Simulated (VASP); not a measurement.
Fe, 4 atoms in the cell. Symmetry: Im-3m, No. 229, cubic system. The conventional cell has a = 2.886 Å, b = 2.886 Å, c = 2.886 Å, α = 90.00°, β = 90.00°, γ = 90.00°. Within 3.3 Å of Fe (site symmetry m-3m) lie 14 Fe at 2.50 to 2.89 Å. 

* Program: VASP 6.6.1
* Task: single point
* Functional: r2SCAN
* Potentials or basis: VASP PAW PBE potentials, release 64 (Fe)
* Cutoff: 520 eV
* k mesh: 10 × 10 × 10
* Occupations: fermi-dirac, width 0.05 eV
* Spin: no spin polarisation
* Dipole correction: no
* Further INCAR settings: ALGO = Normal; EDIFF = 1e-07; NBANDS = 24

Potentials or basis: VASP PAW PBE potentials, release 64 (Fe).

Run with:

```sh
$ cat potpaw_PBE.64/Fe/POTCAR > POTCAR
$ cp INCAR.step1 INCAR
$ mpirun -np 1 vasp_std > vasp.out
$ cp INCAR.step2 INCAR
$ mpirun -np 1 vasp_std > vasp.out
```

Hardware: 1 thread of Intel Xeon 8481C, with other jobs on the host.

Task: Estimate the wall time of this run.

Result: Run time: 17 min on 1 thread of Intel Xeon 8481C, on a shared host, peak memory 0.28 GiB. Counts: k points 171.
